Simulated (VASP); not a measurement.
A run of VASP 6.6.1:

File INCAR:

```
ALGO     = Normal         # electronic algorithm
EDIFF    = 1E-6           # SCF threshold, eV
ENCUT    = 600            # plane-wave cutoff, eV
GGA      = PE             # functional
GGA_COMPAT= False        
ISIF     = 2              # what is computed and relaxed
ISMEAR   = -1             # smearing method
ISPIN    = 2              # spin polarisation
ISYM     = 0            
LASPH    = True           # aspherical terms in the spheres
LCHARG   = False          # write CHGCAR
LMAXMIX  = 4              # l up to which the mixer works
LORBIT   = 11             # projections on sites
LREAL    = False          # projectors in reciprocal space
LWAVE    = False          # write WAVECAR
MAGMOM   = 3 3 0 0        # initial moments
NBANDS   = 27             # bands
NELM     = 200            # most SCF steps
PREC     = Accurate       # precision mode
SIGMA    = 0.05           # smearing width, eV
```

KPOINTS

```
k-points
0
Gamma
  5 7 8
```

Contents of POSCAR:

```
CoO
1.0
   -2.1333500000     -2.1333500000     -4.2667000000
    2.1333500000     -2.1333500000      0.0000000000
   -2.1333500000     -2.1333500000      0.0000000000
Co O
2 2
Direct
    0.0000000000      0.0000000000      0.0000000000
    0.5000000000      0.5000000000      0.0000000000
    0.0000000000      0.5000000000      0.5000000000
    0.5000000000      0.0000000000      0.5000000000
```

Potentials or basis: VASP PAW PBE potentials, release 64 (Co, O).

Launch:

```bash
$ cat potpaw_PBE.64/Co/POTCAR potpaw_PBE.64/O/POTCAR > POTCAR
$ mpirun -np 1 vasp_std > vasp.out
```

Hardware: 1 thread of Intel Xeon 8259CL (shared host).

Q: Estimate the wall time of this run.

A: It took 11 min on 1 thread of Intel Xeon 8259CL, with other jobs on the host, peak memory 0.37 GiB. Counts: scf iterations 20, k points 141.
